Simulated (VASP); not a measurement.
# Ta (Cmcm) in VASP: a series of runs

The runs below take Ta through single point, with LDA.

Program: VASP 6.6.1. These are calculated values, not measurements. Logs are shortened: lines on timing, memory, paths and dates and some standing lists are left out, and cuts for length are marked.

### Step 1. The cell of the first run

It takes space group Cmcm (No. 63, orthorhombic). Conventional cell: a = 3.303 Å, b = 4.671 Å, c = 4.671 Å, α = 90.00°, β = 90.00°, γ = 90.00°. Within 3.8 Å of Ta (site symmetry m2m) lie 14 Ta at 2.86 to 3.39 Å.

### Step 2. Single point, LDA (atoms displaced along a vibrational mode)

INCAR

```
PREC = Accurate
ENCUT = 520
EDIFF = 1E-7
ISMEAR = 0
SIGMA = 0.15
LREAL = F
LASPH = T
NELM = 100
ALGO = Fast
ISIF = 2
LWAVE = F
LCHARG = T
GGA = CA
LELF = T
LVHAR = T
NBANDS = 18
```

KPOINTS

```
Automatic mesh
0
Gamma
  18 18 10
```

POSCAR

```
Ta
1.0
   -1.6512800000      1.6512800000      1.6512800000
    1.6512800000     -1.6512800000      1.6512800000
    3.3025600000      3.3025600000      0.0000000000
Ta
2
Direct
   -0.0128465211      0.0128465211      0.0000000000
    0.5128465211      0.4871534789      0.5000000000
```

Potentials or basis: VASP PAW LDA potentials, release 64 (Ta_pv).

The run is started by

```sh
> cat potpaw_LDA.64/Ta_pv/POTCAR > POTCAR
> mpirun -np 1 vasp_std > vasp.out
```

OUTCAR:

```text
PREC = Accurate
   ENCUT = 520
   EDIFF = 1E-7
   ISMEAR = 0
   LREAL = F
   LASPH = T
   NELM = 100
   ISIF = 2
   GGA = CA

 ion  position               nearest neighbor table
   1  0.987  0.013  0.000-   2 2.86   2 2.86   2 2.86   2 2.86   2 3.22   2 3.22   2 3.39   2 3.39

   2  0.513  0.487  0.500-   1 2.86   1 2.86   1 2.86   1 2.86   1 3.22   1 3.22   1 3.39   1 3.39

  LATTYP: Found a base centered orthorhombic cell.
 ALAT       =     3.3025600000
 B/A-ratio  =     1.4142135624
 C/A-ratio  =     1.4142135624

  Lattice vectors:

 A1 = (  -1.6512800000,   1.6512800000,   1.6512800000)
 A2 = (   1.6512800000,  -1.6512800000,   1.6512800000)
 A3 = (   3.3025600000,   3.3025600000,   0.0000000000)

Analysis of symmetry for initial positions (statically):
=====================================================================
 Subroutine PRICEL returns:
 Original cell was already a primitive cell.

 Routine SETGRP: Setting up the symmetry group for a
 base centered orthorhombic supercell.

 Subroutine GETGRP returns: Found  8 space group operations
 (whereof  4 operations were pure point group operations)
 out of a pool of  8 trial point group operations.

The static configuration has the point symmetry C_2v.
 The point group associated with its full space group is D_2h.

Analysis of symmetry for dynamics (positions and initial velocities):
=====================================================================
 Subroutine PRICEL returns:
 Original cell was already a primitive cell.

 Routine SETGRP: Setting up the symmetry group for a
 base centered orthorhombic supercell.

 Subroutine GETGRP returns: Found  8 space group operations
 (whereof  4 operations were pure point group operations)
 out of a pool of  8 trial point group operations.

The dynamic configuration has the point symmetry C_2v.
 The point group associated with its full space group is D_2h.

 Subroutine INISYM returns: Found  8 space group operations
 (whereof  4 operations are pure point group operations),
 and found     1 'primitive' translations

----------------------------------------------------------------------------------------

                                     Primitive cell

  volume of cell :      36.0207

  direct lattice vectors                    reciprocal lattice vectors
    -1.651280000  1.651280000  1.651280000    -0.151397704  0.151397704  0.302795407
     1.651280000 -1.651280000  1.651280000     0.151397704 -0.151397704  0.302795407
     3.302560000  3.302560000  0.000000000     0.151397704  0.151397704  0.000000000

  length of vectors
     2.860100858  2.860100858  4.670525143     0.370847122  0.370847122  0.214108686

  position of ions in fractional coordinates (direct lattice)
     0.987153479  0.012846521  0.000000000
     0.512846521  0.487153479  0.500000000

  ion indices of the primitive-cell ions
   primitive index   ion index
                 1           1
                 2           2

----------------------------------------------------------------------------------------

 KPOINTS: Automatic mesh

Automatic generation of k-mesh.
 Grid dimensions read from file:
 generate k-points for:   18   18   10

 Generating k-lattice:

  Cartesian coordinates                     Fractional coordinates (reciprocal lattice)
    -0.008410984  0.008410984  0.016821967     0.055555556  0.000000000  0.000000000
     0.008410984 -0.008410984  0.016821967     0.000000000  0.055555556  0.000000000
     0.015139770  0.015139770  0.000000000     0.000000000  0.000000000  0.100000000

  Length of vectors
     0.020602618  0.020602618  0.021410869

  Shift w.r.t. Gamma in fractional coordinates (k-lattice)
     0.000000000  0.000000000  0.000000000

 Subroutine IBZKPT returns following result:
 ===========================================

 Found    546 irreducible k-points:

 Following reciprocal coordinates:
            Coordinates               Weight
  0.000000  0.000000  0.000000      1.000000
  0.055556  0.000000  0.000000      4.000000
  0.111111  0.000000  0.000000      4.000000
  0.166667  0.000000  0.000000      4.000000
  0.222222  0.000000  0.000000      4.000000
  0.277778  0.000000  0.000000      4.000000
[... 16 lines left out ...]
 -0.277778  0.055556  0.000000      4.000000
 -0.222222  0.055556  0.000000      4.000000
 [... further k-points ...]
   k-points           NKPTS =    546   k-points in BZ     NKDIM =    546   number of bands    NBANDS=     18
   number of dos      NEDOS =    301   number of ions     NIONS =      2
   total plane-waves  NPLWV =  20736
   dimension x,y,z NGX =    24 NGY =   24 NGZ =   36
   dimension x,y,z NGXF=    48 NGYF=   48 NGZF=   72
   ions per type =               2
   NGX,Y,Z   is equivalent  to a cutoff of  13.95, 13.95, 12.81 a.u.
   NGXF,Y,Z  is equivalent  to a cutoff of  27.90, 27.90, 25.63 a.u.
 SYSTEM =  unknown system
   PREC   = accura    normal or accurate (medium, high low for compatibility)
   ISTART =      0    job   : 0-new  1-cont  2-samecut
   ICHARG =      2    charge: 1-file 2-atom 10-const
   ISPIN  =      1    spin polarized calculation?
   LNONCOLLINEAR =      F non collinear calculations
   LSORBIT =      F    spin-orbit coupling
   LASPH  =      T    aspherical Exc in radial PAW
   ENCUT  =  520.0 eV  38.22 Ry    6.18 a.u.   5.32  5.32  8.68*2*pi/ulx,y,z
   NELM   =    100;   NELMIN=  2; NELMDL= -5     # of ELM steps
   EDIFF  = 0.1E-06   stopping-criterion for ELM
   LREAL  =      F    real-space projection
   EDIFFG = 0.1E-05   stopping-criterion for IOM
   NSW    =      0    number of steps for IOM
   IBRION =     -1    ionic relax: 0-MD 1-quasi-New 2-CG
   NFREE  =      0    steps in history (QN), initial steepest desc. (CG)
   ISIF   =      2    stress and relaxation
   ISYM   =      2    0-nonsym 1-usesym 2-fastsym
   POTIM  = 0.5000    time-step for ionic-motion
   TEBEG  =    0.0;   TEEND  =   0.0 temperature during run
   PSTRESS=    0.0 pullay stress
   NELECT =      22.0000    total number of electrons
   NUPDOWN=      -1.0000    fix difference up-down
   EMIN   =  10.00;   EMAX   =-10.00  energy-range for DOS
   EFERMI =   0.00;   METHOD = LEGACY
   ISMEAR =     0;   SIGMA  =   0.15  broadening in eV -4-tet -1-fermi 0-gaus
   EFERMI_NEDOS =   21; number of points for ismear=-14 and -15
   IALGO  =     68    algorithm
   IMIX   =      4    mixing-type and parameters
     AMIX     =   0.40;   BMIX     =  1.00
     AMIX_MAG =   1.60;   BMIX_MAG =  1.00
  volume/ion in A,a.u.               =      18.01       121.54
  Fermi-wavevector in a.u.,A,eV,Ry     =   1.388988  2.624806 26.249534  1.929286
  Thomas-Fermi vector in A             =   2.513061
   LORBIT       =      0    0 simple, 1 ext, 2 COOP (PROOUT), +10 PAW based schemes
   GGA     = CA    functional components
   LHFCALC =     F    Hartree Fock is set to
   AEXX    =    0.0000 exact exchange contribution
   IVDW    =     0    specifies the selected vdW correction
   LEPSILON=     F    determine dielectric tensor
   LRPA    =     F    only Hartree local field effects (RPA)
 non-spin polarized calculation
 RMM-DIIS sequential band-by-band and
 Gauss-broadening in eV      SIGMA  =   0.15
  energy-cutoff  :      520.00
  volume of cell :       36.02
 maximum number of plane-waves:       992
 NGX is ok and might be reduce to    24

 number of electron      22.0000004 magnetization

 Free energy of the ion-electron system (eV)
  ---------------------------------------------------
  ext. energy  EPLUGINS =         0.00000000
  ---------------------------------------------------
  free energy    TOTEN  =       -25.61325969 eV

  energy without entropy =      -25.58349984  energy(sigma->0) =      -25.59837976

 E-fermi :   5.4289     XC(G=0): -12.7957

 val. band max:        5.4288076705   @ k =  -0.2222   0.0556   0.0000
 cond. band min:       5.4294157926   @ k =   0.4444   0.1111   0.0000
 fundamental gap:      0.0006081221
 Fermi energy:         5.4289342301

 k-point     1 :       0.0000    0.0000    0.0000
  band No.  band energies     occupation
      1     -28.6922      2.00000
      2     -27.8817      2.00000
      3     -27.5095      2.00000
      4     -27.5000      2.00000
      5     -27.4961      2.00000
      6     -27.4948      2.00000
[... 10 lines left out ...]
     17      10.2656      0.00000
     18      13.0463      0.00000

 k-point     2 :       0.0556    0.0000    0.0000
  band No.  band energies     occupation
      1     -28.6806      2.00000
      2     -27.8925      2.00000
      3     -27.5281      2.00000
      4     -27.5254      2.00000
      5     -27.5022      2.00000
      6     -27.4986      2.00000
[... 10 lines left out ...]
     17      10.3760      0.00000
     18      13.1843      0.00000

 k-point     3 :       0.1111    0.0000    0.0000
  band No.  band energies     occupation
      1     -28.6465      2.00000
      2     -27.9284      2.00000
      3     -27.6141      2.00000
      4     -27.5641      2.00000
      5     -27.5208      2.00000
      6     -27.5052      2.00000
[... 10 lines left out ...]
     17      10.5529      0.00000
     18      13.6191      0.00000

 k-point     4 :       0.1667    0.0000    0.0000
  band No.  band energies     occupation
      1     -28.5914      2.00000
      2     -27.9974      2.00000
      3     -27.7447      2.00000
      4     -27.6063      2.00000
      5     -27.5520      2.00000
      6     -27.5160      2.00000
[... 375 lines left out ...]
      4     -27.6659      2.00000
      5     -27.6653      2.00000
      6     -27.5692      2.00000
[... 10 lines left out ...]
     17      10.1673      0.00000
     18      14.5184      0.00000

 k-point    23 :      -0.2778    0.0556    0.0000
  band No.  band energies     occupation
      1     -28.4747      2.00000
      2     -28.2022      2.00000
      3     -28.0503      2.00000
      4     -27.6585      2.00000
      5     -27.6040      2.00000
      6     -27.5502      2.00000
[... 10 lines left out ...]
     17      10.5170      0.00000
     18      14.9535      0.00000

 k-point    24 :      -0.2222    0.0556    0.0000
  band No.  band energies     occupation
      1     -28.5536      2.00000
      2     -28.0836      2.00000
      3     -27.8875      2.00000
      4     -27.6430      2.00000
      5     -27.5564      2.00000
      6     -27.5342      2.00000
[... 10 lines left out ...]
     17      10.8349      0.00000
     18      14.7696      0.00000

 [... further k-points ...]
[... 5 lines left out ...]
  --------------------------------------------------------------------------------------
  -------------------------------------------------------------------------------------
  Total       -1.8444897     -1.8444897     -1.8257646      0.0300441      0.0000000      0.0000000
  in kB      -82.0417035    -82.0417035    -81.2088250      1.3363408      0.0000000      0.0000000
  external PRESSURE =     -81.7640773 kB  Pullay stress =       0.0000000 kB

 VOLUME and BASIS-vectors are now :
 -----------------------------------------------------------------------------
  energy-cutoff  :      520.00
  volume of cell :       36.02
      direct lattice vectors                 reciprocal lattice vectors
    -1.651280000  1.651280000  1.651280000    -0.151397704  0.151397704  0.302795407
     1.651280000 -1.651280000  1.651280000     0.151397704 -0.151397704  0.302795407
     3.302560000  3.302560000  0.000000000     0.151397704  0.151397704  0.000000000

 POSITION                                       TOTAL-FORCE (eV/Angst)
 -----------------------------------------------------------------------------------
     -1.60885      1.60885      1.65128        -0.229817      0.229817      0.000000
      1.60885      1.69371      1.65128         0.229817     -0.229817      0.000000
 -----------------------------------------------------------------------------------
    total drift:                               -0.000000      0.000000     -0.000000

  FREE ENERGIE OF THE ION-ELECTRON SYSTEM (eV)
  ---------------------------------------------------
  free  energy   TOTEN  =       -25.6132596919 eV

  energy  without entropy=      -25.5834998379  energy(sigma->0) =      -25.59837976
```

Wall time 5.1 min (1 thread of Oxide Virtual Turin-like, shared host); peak memory 0.34 GiB.

What came out:

```yaml
Free_energy: -25.6133 eV
Pressure: -8.2 GPa
Largest_force: 0.325 eV/Å
Band_gap_on_the_k_mesh: zero (bands 11 and 12 overlap by 2.96 eV)
```

Forces in eV/Å, atoms in the order of the input:
```
Ta  -0.230  0.230  0.000
Ta   0.230 -0.230  0.000
```

Caveat: the cell differs from its parent crystal (atoms displaced along a vibrational mode); the cell stands under tension; spin-orbit coupling is left out, which moves the levels of the heavy elements.

(Part 1 of 2 ends here.)
